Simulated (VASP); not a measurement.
# SiGe2N4 (P2_1/m) in VASP: notebook

The runs below take SiGe2N4 through single point, with PBE, r2SCAN.

All numbers are computed with VASP 6.6.1; they aren't measurements. Logs are shortened: lines on timing, memory, paths and dates and some standing lists are left out, and cuts for length are marked.

### 1 The cell of the first run

The structure is monoclinic, space group P2_1/m (No. 11). The conventional cell has a = 7.873 Å, b = 3.019 Å, c = 7.897 Å, α = 90.00°, β = 119.61°, γ = 90.00°. Si (site symmetry m) has 4 N at 1.73 to 1.76 Å within 2.3 Å. Ge (site symmetry m) has 4 N at 1.82 to 1.85 Å within 2.4 Å. Within 2.4 Å of Ge (site symmetry m) lie 4 N at 1.83 to 1.84 Å. N (site symmetry m) has 1 Si at 1.73 Å and 2 Ge at 1.83 Å within 2.3 Å. Within 2.3 Å of N (site symmetry m) lie 1 Si at 1.73 Å and 2 Ge at 1.83 Å. Within 2.3 Å of N (site symmetry m) lie 2 Si at 1.76 Å and 1 Ge at 1.85 Å. N (site symmetry m) has 3 Ge at 1.82 to 1.84 Å within 2.4 Å.

### 2 Single point, PBE

INCAR reads:

```
SYSTEM = SiGe2N4
PREC = Accurate ; ENCUT = 520
EDIFF = 1E-6 ; ISMEAR = -1
SIGMA = 0.02 ; LREAL = .FALSE.
LASPH = .TRUE. ; NELM = 100
ALGO = Normal ; ISIF = 2
LWAVE = .FALSE. ; LCHARG = .FALSE.
GGA = PE ; NBANDS = 65
```

KPOINTS reads:

```
Automatic mesh
0
G
  4 8 4
  0 0 0
```

POSCAR reads:

```
SiGe2N4
1.0
    7.9320061844      0.0000000000      0.0140370444
    0.0000000000      3.0185033197      0.0000000000
   -3.9538272634      0.0000000000      6.8081239431
Si Ge N
2 4 8
Direct
    0.4089316143      0.2500000000      0.1746471430
    0.5910683857      0.7500000000      0.8253528570
    0.1773753880      0.7500000000      0.7721103904
    0.2372103269      0.7500000000      0.4046666318
    0.7627896731      0.2500000000      0.5953333682
    0.8226246120      0.2500000000      0.2278896096
    0.6581783573      0.2500000000      0.3285702482
    0.3418216427      0.7500000000      0.6714297518
    0.3056425423      0.2500000000      0.3231387434
    0.3400491184      0.7500000000      0.0416406981
    0.9714848340      0.7500000000      0.3001350814
    0.0285151660      0.2500000000      0.6998649186
    0.6943574577      0.7500000000      0.6768612566
    0.6599508816      0.2500000000      0.9583593019
```

Potentials or basis: VASP PAW PBE potentials, release 64 (Si, Ge_d, N).

On the command line:

```sh
$ cat potpaw_PBE.64/Si/POTCAR potpaw_PBE.64/Ge_d/POTCAR potpaw_PBE.64/N/POTCAR > POTCAR
$ mpirun -np 1 vasp_std > vasp.out
```

OUTCAR:

```text
SYSTEM = SiGe2N4
   PREC = Accurate
   ENCUT = 520
   EDIFF = 1E-6
   ISMEAR = -1
   LREAL = .FALSE.
   LASPH = .TRUE.
   NELM = 100
   ISIF = 2
   GGA = PE

 ion  position               nearest neighbor table
   1  0.409  0.250  0.175-   7 1.73   9 1.73  10 1.76  10 1.76
   2  0.591  0.750  0.825-   8 1.73  13 1.73  14 1.76  14 1.76
   3  0.177  0.750  0.772-  12 1.82  12 1.82   8 1.83  10 1.85
   4  0.237  0.750  0.405-   9 1.83   9 1.83   8 1.83  11 1.84
   5  0.763  0.250  0.595-  13 1.83  13 1.83   7 1.83  12 1.84
   6  0.823  0.250  0.228-  11 1.82  11 1.82   7 1.83  14 1.85
   7  0.658  0.250  0.329-   1 1.73   5 1.83   6 1.83
   8  0.342  0.750  0.671-   2 1.73   4 1.83   3 1.83
   9  0.306  0.250  0.323-   1 1.73   4 1.83   4 1.83
  10  0.340  0.750  0.042-   1 1.76   1 1.76   3 1.85
  11  0.971  0.750  0.300-   6 1.82   6 1.82   4 1.84
  12  0.029  0.250  0.700-   3 1.82   3 1.82   5 1.84
  13  0.694  0.750  0.677-   2 1.73   5 1.83   5 1.83
  14  0.660  0.250  0.958-   2 1.76   2 1.76   6 1.85

  LATTYP: Found a simple monoclinic cell.
 ALAT       =     7.8729474565
 B/A-ratio  =     0.3834019389
 C/A-ratio  =     1.0030967373
 COS(beta)  =    -0.4940404171

  Lattice vectors:

 A1 = (  -3.9538272634,   0.0000000000,   6.8081239431)
 A2 = (   0.0000000000,   3.0185033197,   0.0000000000)
 A3 = (  -3.9781789210,   0.0000000000,  -6.8221609875)

Analysis of symmetry for initial positions (statically):
=====================================================================
 Subroutine PRICEL returns:
 Original cell was already a primitive cell.

 Routine SETGRP: Setting up the symmetry group for a
 simple monoclinic supercell.

 Subroutine GETGRP returns: Found  4 space group operations
 (whereof  2 operations were pure point group operations)
 out of a pool of  4 trial point group operations.

The static configuration has the point symmetry S_2 .
 The point group associated with its full space group is C_2h.

Analysis of symmetry for dynamics (positions and initial velocities):
=====================================================================
 Subroutine PRICEL returns:
 Original cell was already a primitive cell.

 Routine SETGRP: Setting up the symmetry group for a
 simple monoclinic supercell.

 Subroutine GETGRP returns: Found  4 space group operations
 (whereof  2 operations were pure point group operations)
 out of a pool of  4 trial point group operations.

The dynamic configuration has the point symmetry S_2 .
[... 140 lines left out ...]
   EFERMI_NEDOS =   21; number of points for ismear=-14 and -15
   IALGO  =     38    algorithm
   IMIX   =      4    mixing-type and parameters
     AMIX     =   0.40;   BMIX     =  1.00
     AMIX_MAG =   1.60;   BMIX_MAG =  1.00
  volume/ion in A,a.u.               =      11.66        78.65
  Fermi-wavevector in a.u.,A,eV,Ry     =   1.408867  2.662372 27.006271  1.984905
  Thomas-Fermi vector in A             =   2.530981
   LORBIT       =      0    0 simple, 1 ext, 2 COOP (PROOUT), +10 PAW based schemes
   GGA     = PE    functional components
   LHFCALC =     F    Hartree Fock is set to
   AEXX    =    0.0000 exact exchange contribution
   IVDW    =     0    specifies the selected vdW correction
   LEPSILON=     F    determine dielectric tensor
   LRPA    =     F    only Hartree local field effects (RPA)
 non-spin polarized calculation
  energy-cutoff  :      520.00
  volume of cell :      163.17
 maximum number of plane-waves:      4425
 NGX is ok and might be reduce to    60
   NGX = 29   NGY = 11   NGZ = 29

 number of electron     103.9999967 magnetization

 Free energy of the ion-electron system (eV)
  ---------------------------------------------------
  ext. energy  EPLUGINS =         0.00000000
  ---------------------------------------------------
  free energy    TOTEN  =      -100.82662004 eV

  energy without entropy =     -100.82662004  energy(sigma->0) =     -100.82662004

 E-fermi :   6.1241     XC(G=0): -10.8647

 val. band max:        5.6113913080   @ k =   0.0000   0.1250   0.0000
 cond. band min:       8.5930200471   @ k =   0.0000   0.0000   0.0000
 fundamental gap:      2.9816287391
 Fermi energy:         6.1240773321

 k-point     1 :       0.0000    0.0000    0.0000
  band No.  band energies     occupation
      1     -18.8721      2.00000
      2     -18.8623      2.00000
      3     -18.8371      2.00000
      4     -18.8131      2.00000
      5     -18.7672      2.00000
      6     -18.7588      2.00000
[... 1597 lines left out ...]
     63      13.0780      0.00000
     64      13.4647      0.00000

 [... further k-points ...]

 [bands above 64 left out]

------------------------ aborting loop because EDIFF is reached ----------------------------------------

  FORCE on cell =-STRESS in cart. coord.  units (eV):
  Direction    XX          YY          ZZ          XY          YZ          ZX
  --------------------------------------------------------------------------------------
  -------------------------------------------------------------------------------------
  Total        5.6748866      5.9784716      5.5755516      0.0000000      0.0000000      0.0480972
  in kB       55.7210767     58.7019446     54.7457175      0.0000000      0.0000000      0.4722614
  external PRESSURE =      56.3895796 kB  Pullay stress =       0.0000000 kB

 VOLUME and BASIS-vectors are now :
 -----------------------------------------------------------------------------
  energy-cutoff  :      520.00
  volume of cell :      163.17
      direct lattice vectors                 reciprocal lattice vectors
     7.932006184  0.000000000  0.014037044     0.125942075  0.000000000  0.073141032
     0.000000000  3.018503320  0.000000000     0.000000000  0.331290012  0.000000000
    -3.953827263  0.000000000  6.808123943    -0.000259668  0.000000000  0.146732540

 POSITION                                       TOTAL-FORCE (eV/Angst)
 -----------------------------------------------------------------------------------
      2.55312      0.75463      1.19476         0.013605     -0.000000     -0.061616
      1.42506      2.26388      5.62740        -0.013605     -0.000000      0.061616
     -1.64585      2.26388      5.25911        -0.032691     -0.000000     -0.023174
      0.28157      2.26388      2.75835         0.038226      0.000000     -0.012117
      3.69661      0.75463      4.06381        -0.038226     -0.000000      0.012117
      5.62403      0.75463      1.56305         0.032691      0.000000      0.023174
      3.92156      0.75463      2.24619        -0.044236      0.000000     -0.042483
      0.05661      2.26388      4.57598         0.044236     -0.000000      0.042483
      1.14672      0.75463      2.20426         0.088937     -0.000000     -0.076033
      2.53263      2.26388      0.28827         0.014610     -0.000000      0.058910
      6.51914      2.26388      2.05699         0.040554     -0.000000      0.037362
     -2.54096      0.75463      4.76517        -0.040554     -0.000000     -0.037362
      2.83146      2.26388      4.61790        -0.088937     -0.000000      0.076033
      1.44555      0.75463      6.53389        -0.014610      0.000000     -0.058910
 -----------------------------------------------------------------------------------
    total drift:                                0.000000     -0.000000     -0.000000

  FREE ENERGIE OF THE ION-ELECTRON SYSTEM (eV)
  ---------------------------------------------------
  free  energy   TOTEN  =      -100.8266200426 eV

  energy  without entropy=     -100.8266200426  energy(sigma->0) =     -100.82662004
```

Run time: 9.4 min. Hardware: 1 thread of Intel Xeon (Emerald Rapids), shared host; peak memory 0.53 GiB.

What came out:

- Free energy: -100.8266 eV
- Pressure: 5.6 GPa
- Largest force: 0.117 eV/Å
- Band gap on the k mesh: 2.98 eV (least direct gap 3.03 eV)

Forces in eV/Å, atoms in the order of the input:
```
Si   0.014  0.000 -0.062
Si  -0.014  0.000  0.062
Ge  -0.033  0.000 -0.023
Ge   0.038  0.000 -0.012
Ge  -0.038  0.000  0.012
Ge   0.033  0.000  0.023
N   -0.044  0.000 -0.042
N    0.044  0.000  0.042
N    0.089  0.000 -0.076
N    0.015  0.000  0.059
N    0.041  0.000  0.037
N   -0.041  0.000 -0.037
N   -0.089  0.000  0.076
N   -0.015  0.000 -0.059
```

Caveat: the cell stands under pressure.

### 3 Single point, r2SCAN

POSCAR is that of step 2.

INCAR.step1 reads:

```
SYSTEM = SiGe2N4
ALGO = Normal
EDIFF = 1E-4
ENCUT = 520
GGA = PE
ISMEAR = -1
LASPH = .TRUE.
LCHARG = .FALSE.
LREAL = .FALSE.
LWAVE = .TRUE.
NBANDS = 65
NELM = 60
PREC = Accurate
SIGMA = 0.02
```

INCAR.step2 reads:

```
SYSTEM = SiGe2N4
ALGO = Normal
EDIFF = 1E-6
ENCUT = 520
ISIF = 2
ISMEAR = -1
ISTART = 1
LASPH = .TRUE.
LCHARG = .TRUE.
LELF = .TRUE.
LMIXTAU = .TRUE.
LREAL = .FALSE.
LVHAR = .TRUE.
LWAVE = .FALSE.
METAGGA = R2SCAN
NBANDS = 65
NELM = 60
PREC = Accurate
SIGMA = 0.02
```

KPOINTS reads:

```
k-points
0
G
  4 8 4
  0 0 0
```

Potentials or basis: VASP PAW PBE potentials, release 64 (Si, Ge_d, N).

On the command line:

```sh
$ cat potpaw_PBE.64/Si/POTCAR potpaw_PBE.64/Ge_d/POTCAR potpaw_PBE.64/N/POTCAR > POTCAR
$ cp INCAR.step1 INCAR
$ mpirun -np 1 vasp_std > vasp.out
$ cp INCAR.step2 INCAR
$ mpirun -np 1 vasp_std > vasp.out
```

OUTCAR:

```text
SYSTEM = SiGe2N4
   EDIFF = 1E-6
   ENCUT = 520
   ISIF = 2
   ISMEAR = -1
   ISTART = 1
   LASPH = .TRUE.
   LREAL = .FALSE.
   METAGGA = R2SCAN
   NELM = 60
   PREC = Accurate

 ion  position               nearest neighbor table
   1  0.409  0.250  0.175-   7 1.73   9 1.73  10 1.76  10 1.76
   2  0.591  0.750  0.825-   8 1.73  13 1.73  14 1.76  14 1.76
   3  0.177  0.750  0.772-  12 1.82  12 1.82   8 1.83  10 1.85
   4  0.237  0.750  0.405-   9 1.83   9 1.83   8 1.83  11 1.84
   5  0.763  0.250  0.595-  13 1.83  13 1.83   7 1.83  12 1.84
   6  0.823  0.250  0.228-  11 1.82  11 1.82   7 1.83  14 1.85
   7  0.658  0.250  0.329-   1 1.73   5 1.83   6 1.83
   8  0.342  0.750  0.671-   2 1.73   4 1.83   3 1.83
   9  0.306  0.250  0.323-   1 1.73   4 1.83   4 1.83
  10  0.340  0.750  0.042-   1 1.76   1 1.76   3 1.85
  11  0.971  0.750  0.300-   6 1.82   6 1.82   4 1.84
  12  0.029  0.250  0.700-   3 1.82   3 1.82   5 1.84
  13  0.694  0.750  0.677-   2 1.73   5 1.83   5 1.83
  14  0.660  0.250  0.958-   2 1.76   2 1.76   6 1.85

  LATTYP: Found a simple monoclinic cell.
 ALAT       =     7.8729474565
 B/A-ratio  =     0.3834019389
 C/A-ratio  =     1.0030967373
 COS(beta)  =    -0.4940404171

  Lattice vectors:

 A1 = (  -3.9538272634,   0.0000000000,   6.8081239431)
 A2 = (   0.0000000000,   3.0185033197,   0.0000000000)
 A3 = (  -3.9781789210,   0.0000000000,  -6.8221609875)

Analysis of symmetry for initial positions (statically):
=====================================================================
 Subroutine PRICEL returns:
 Original cell was already a primitive cell.

 Routine SETGRP: Setting up the symmetry group for a
 simple monoclinic supercell.

 Subroutine GETGRP returns: Found  4 space group operations
 (whereof  2 operations were pure point group operations)
 out of a pool of  4 trial point group operations.

The static configuration has the point symmetry S_2 .
 The point group associated with its full space group is C_2h.
[... 171 lines left out ...]
  volume of cell :      163.17
 maximum number of plane-waves:      4425
 NGX is ok and might be reduce to    60
   NGX = 29   NGY = 11   NGZ = 29

 number of electron     103.9999966 magnetization

 Free energy of the ion-electron system (eV)
  ---------------------------------------------------
  ext. energy  EPLUGINS =         0.00000000
  ---------------------------------------------------
  free energy    TOTEN  =      -153.89697957 eV

  energy without entropy =     -153.89697957  energy(sigma->0) =     -153.89697957

 E-fermi :   5.8320     XC(G=0): -11.6732

 val. band max:        5.3147634962   @ k =   0.0000   0.1250   0.0000
 cond. band min:       8.7697937572   @ k =   0.0000   0.0000   0.0000
 fundamental gap:      3.4550302610
 Fermi energy:         5.8319974635

 k-point     1 :       0.0000    0.0000    0.0000
  band No.  band energies     occupation
      1     -19.8110      2.00000
      2     -19.8012      2.00000
      3     -19.7727      2.00000
      4     -19.7449      2.00000
      5     -19.7009      2.00000
      6     -19.6888      2.00000
[... 1597 lines left out ...]
     63      13.4668      0.00000
     64      13.8873      0.00000

 [... further k-points ...]

 [bands above 64 left out]

------------------------ aborting loop because EDIFF is reached ----------------------------------------

  FORCE on cell =-STRESS in cart. coord.  units (eV):
  Direction    XX          YY          ZZ          XY          YZ          ZX
  --------------------------------------------------------------------------------------
  -------------------------------------------------------------------------------------
  Total        0.4228473      0.3536569      0.3855761      0.0000000      0.0000000     -0.0019038
  in kB        4.1518904      3.4725179      3.7859288      0.0000000      0.0000000     -0.0186930
  external PRESSURE =       3.8034457 kB  Pullay stress =       0.0000000 kB

 VOLUME and BASIS-vectors are now :
 -----------------------------------------------------------------------------
  energy-cutoff  :      520.00
  volume of cell :      163.17
      direct lattice vectors                 reciprocal lattice vectors
     7.932006184  0.000000000  0.014037044     0.125942075  0.000000000  0.073141032
     0.000000000  3.018503320  0.000000000     0.000000000  0.331290012  0.000000000
    -3.953827263  0.000000000  6.808123943    -0.000259668  0.000000000  0.146732540

 POSITION                                       TOTAL-FORCE (eV/Angst)
 -----------------------------------------------------------------------------------
      2.55312      0.75463      1.19476        -0.006684     -0.000000      0.007133
      1.42506      2.26388      5.62740         0.006684     -0.000000     -0.007133
     -1.64585      2.26388      5.25911         0.019438     -0.000000      0.009088
      0.28157      2.26388      2.75835        -0.005216     -0.000000      0.007241
      3.69661      0.75463      4.06381         0.005216     -0.000000     -0.007241
      5.62403      0.75463      1.56305        -0.019438      0.000000     -0.009088
      3.92156      0.75463      2.24619        -0.037976     -0.000000     -0.034865
      0.05661      2.26388      4.57598         0.037976     -0.000000      0.034865
      1.14672      0.75463      2.20426         0.055083     -0.000000     -0.038631
      2.53263      2.26388      0.28827         0.005758     -0.000000      0.049707
      6.51914      2.26388      2.05699         0.010759     -0.000000      0.008464
     -2.54096      0.75463      4.76517        -0.010759      0.000000     -0.008464
      2.83146      2.26388      4.61790        -0.055083     -0.000000      0.038631
      1.44555      0.75463      6.53389        -0.005758      0.000000     -0.049707
 -----------------------------------------------------------------------------------
    total drift:                                0.000000     -0.000000     -0.000000

  FREE ENERGIE OF THE ION-ELECTRON SYSTEM (eV)
  ---------------------------------------------------
  free  energy   TOTEN  =      -153.8969795677 eV

  energy  without entropy=     -153.8969795677  energy(sigma->0) =     -153.89697957
```

OUTCAR.step1:

```text
SYSTEM = SiGe2N4
   EDIFF = 1E-4
   ENCUT = 520
   GGA = PE
   ISMEAR = -1
   LASPH = .TRUE.
   LREAL = .FALSE.
   NELM = 60
[... 1881 lines left out ...]
     -2.54096      0.75463      4.76517        -0.038177      0.000000     -0.039311
      2.83146      2.26388      4.61790        -0.096204     -0.000000      0.077501
      1.44555      0.75463      6.53389        -0.017582      0.000000     -0.066619
 -----------------------------------------------------------------------------------
    total drift:                                0.000000     -0.000000     -0.000000

  FREE ENERGIE OF THE ION-ELECTRON SYSTEM (eV)
  ---------------------------------------------------
  free  energy   TOTEN  =      -100.8266045257 eV

  energy  without entropy=     -100.8266045257  energy(sigma->0) =     -100.82660453
```

OSZICAR.step1:

```text
N       E                     dE             d eps       ncg     rms          rms(c)
DAV:   1     0.149825929930E+04    0.14983E+04   -0.45220E+04  9109   0.374E+03
DAV:   2     0.246387995623E+03   -0.12519E+04   -0.11730E+04  6612   0.111E+03
DAV:   3    -0.848930163177E+02   -0.33128E+03   -0.31975E+03  7289   0.281E+02
DAV:   4    -0.116305788788E+03   -0.31413E+02   -0.31090E+02  7996   0.102E+02
DAV:   5    -0.117458597735E+03   -0.11528E+01   -0.11469E+01  8152   0.192E+01    0.257E+01
DAV:   6    -0.100696437204E+03    0.16762E+02   -0.55590E+01 10104   0.560E+01    0.985E+00
DAV:   7    -0.100879970460E+03   -0.18353E+00   -0.56810E+00  7752   0.969E+00    0.584E+00
DAV:   8    -0.100833182088E+03    0.46788E-01   -0.46791E-01  9478   0.687E+00    0.144E+00
DAV:   9    -0.100823606624E+03    0.95755E-02   -0.10223E-01 10320   0.263E+00    0.320E-01
DAV:  10    -0.100825545029E+03   -0.19384E-02   -0.11590E-02  8263   0.811E-01    0.193E-01
DAV:  11    -0.100826439390E+03   -0.89436E-03   -0.16112E-03  7760   0.520E-01    0.684E-02
DAV:  12    -0.100826569162E+03   -0.12977E-03   -0.20218E-04  5895   0.257E-01    0.221E-02
DAV:  13    -0.100826604526E+03   -0.35364E-04   -0.10787E-04  4823   0.148E-01
   1 F= -.10082660E+03 E0= -.10082660E+03  d E =-.309783E-10
```

It took 39 min on 1 thread of Oxide Virtual Turin-like, shared host; peak memory 0.53 GiB.

Results:

* Free energy: -153.8970 eV
* Pressure: 0.4 GPa
* Largest force: 0.067 eV/Å
* Band gap on the k mesh: 3.46 eV (least direct gap 3.50 eV)

Forces on the atoms (eV/Å):
```
Si  -0.007  0.000  0.007
Si   0.007  0.000 -0.007
Ge   0.019  0.000  0.009
Ge  -0.005  0.000  0.007
Ge   0.005  0.000 -0.007
Ge  -0.019  0.000 -0.009
N   -0.038  0.000 -0.035
N    0.038  0.000  0.035
N    0.055  0.000 -0.039
N    0.006  0.000  0.050
N    0.011  0.000  0.008
N   -0.011  0.000 -0.008
N   -0.055  0.000  0.039
N   -0.006  0.000 -0.050
```

Levels at points of the mesh, in eV from the valence-band top:
```tsv
k point	band 48	band 49	band 50	band 51	band 52	band 53	band 54	band 55	band 56	band 57
(0.00, 0.00, 0.00)	-1.03	-0.86	-0.42	-0.29	-0.05	3.46	4.32	4.51	4.85	5.08
(0.50, 0.00, 0.00)	-1.28	-1.13	-0.66	-0.17	-0.09	4.24	4.68	4.80	4.83	5.32
(0.00, 0.50, 0.00)	-1.44	-1.35	-1.35	-1.17	-1.17	4.83	4.83	5.21	5.21	7.13
(0.50, 0.50, 0.00)	-1.55	-1.26	-1.26	-1.02	-1.02	5.08	5.08	5.66	5.66	6.82
(0.00, 0.00, 0.50)	-1.32	-1.06	-0.60	-0.21	-0.08	3.93	4.53	4.95	5.08	5.49
(0.50, 0.00, 0.50)	-1.43	-1.30	-0.53	-0.13	-0.13	4.58	4.61	4.84	4.98	5.10
(0.00, 0.50, 0.50)	-1.72	-1.31	-1.31	-0.85	-0.85	4.53	4.53	6.01	6.01	6.84
(0.50, 0.50, 0.50)	-1.63	-1.25	-1.25	-0.92	-0.92	4.67	4.67	5.70	5.70	6.68
```

Caveat: the PAW data sets were made with another functional, which shifts forces and pressure a little. A k mesh can miss the band edges.
